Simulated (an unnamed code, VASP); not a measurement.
## One calculation of SnS2, two programs

INCAR

```
ALGO = Normal ; EDIFF = 1E-6
ENCUT = 500 ; GGA = PS
GGA_COMPAT = False ; ISIF = 2
ISMEAR = 0 ; LASPH = True
LCHARG = True ; LELF = True
LREAL = False ; LVHAR = True
LWAVE = False ; NBANDS = 20
NELM = 120 ; PREC = Accurate
SIGMA = 0.01
```

KPOINTS

```
k-points
0
Gamma
  6 6 4
```

File POSCAR:

```
SnS2
1.0
    3.5456508443      0.0000000000      0.0000000000
   -1.7728254222      3.0706236999      0.0000000000
    0.0000000000      0.0000000000      5.7174716005
Sn S
1 2
Direct
    0.0000000000      0.0000000000      0.0000000000
    0.3333333333      0.6666666667      0.2500000000
    0.6666666667      0.3333333333      0.7500000000
```

Input for the unnamed code:

```yaml
crystal:
  lattice:
    - [3.5456508443016896, 0.0, 0.0]
    - [-1.7728254221508448, 3.070623699855576, 0.0]
    - [0.0, 0.0, 5.7174716005392465]
  atoms:
    - { symbol: Sn, position: [0.0, 0.0, 0.0] }
    - { symbol: S, position: [0.3333333333333333, 0.6666666666666666, 0.25] }
    - { symbol: S, position: [0.6666666666666666, 0.3333333333333333, 0.75] }
basis:
  ecutwfc: 500.0
kpoints:
  mp_grid:
    grid: [6, 6, 4]
hamiltonian:
  xc: pbesol
  pseudopotentials:
    kind: paw
scf:
  occupations:
    method: fixed
output:
  stress: true
```

Alike in both runs: task single point; functional PBEsol; k mesh 6 × 6 × 4; no spin polarisation.

|  | VASP | unnamed code |
| --- | --- | --- |
| version | VASP 6.6.1 | unnamed code |
| potentials or method | VASP PAW PBE potentials, release 64 (Sn_d, S), cutoff 500 eV | plane waves, PAW |
| occupations | gaussian, width 0.01 eV | fixed |
| valence electrons in the cell | 26 | 26 |

```csv
,VASP,unnamed code,unnamed code less VASP
pressure (GPa),9.1,9.2,+0.08
"traceless stress, the component that is largest in VASP (GPa)",-0.49,-0.51,-0.025
```

VASP's potentials were made for PBE, not for PBEsol.
